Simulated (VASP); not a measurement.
Write the native input for VASP 6.6.1 that does the following.

| Item | Value |
| --- | --- |
| Task | single point |
| Functional | PBE |
| Potentials or basis | VASP PAW PBE potentials, release 64 (Ca_sv, F) |
| Cutoff | 600 eV |
| k mesh | 8 × 8 × 8 |
| Occupations | gaussian, width 0.05 eV |
| Spin | no spin polarisation |
| Dipole correction | no |
| Further INCAR settings | ALGO = Normal; EDIFF = 1e-06; NBANDS = 19 |

The structure of CaF2 lies in POSCAR:

```
CaF2
1.0
    0.0000000000      2.7552183365      2.8654270700
    2.7552183365      0.0000000000      2.8654270700
    2.7552183365      2.7552183365      0.0000000000
Ca F
1 2
Direct
    0.0000000000      0.0000000000      0.0000000000
    0.2500000000      0.2500000000      0.2500000000
    0.7500000000      0.7500000000      0.7500000000
```

This cell differs from its parent crystal: strain +0.0400 x Voigt [0, 0, 1, 0, 0, 0].

The input as run:

INCAR

```
PREC     = Accurate       # precision mode
ENCUT    = 600            # plane-wave cutoff, eV
EDIFF    = 1E-6           # SCF threshold, eV
ISMEAR   = 0              # smearing method
SIGMA    = 0.05           # smearing width, eV
LREAL    = F              # projectors in reciprocal space
LASPH    = T              # aspherical terms in the spheres
NELM     = 120            # most SCF steps
ALGO     = Normal         # electronic algorithm
ISIF     = 2              # what is computed and relaxed
LWAVE    = F              # write WAVECAR
LCHARG   = F              # write CHGCAR
GGA      = PE             # functional
NBANDS   = 19             # bands
GGA_COMPAT= F
```

KPOINTS

```
regular mesh
0
Gamma
  8 8 8
```

Potentials or basis: VASP PAW PBE potentials, release 64 (Ca_sv, F).

Run with:

```console
$ cat potpaw_PBE.64/Ca_sv/POTCAR potpaw_PBE.64/F/POTCAR > POTCAR
$ mpirun -np 1 vasp_std > vasp.out
```

It gave:

```json
{
  "Pressure": "-2.6 GPa",
  "Band gap on the k mesh": "6.80 eV (least direct gap 7.03 eV)"
}
```

Caveat: the cell differs from its parent crystal (strain +0.0400 x Voigt [0, 0, 1, 0, 0, 0]).

Wall time 66 s on 1 thread of Intel Xeon 8259CL, with other jobs on the host, peak memory 0.21 GiB.
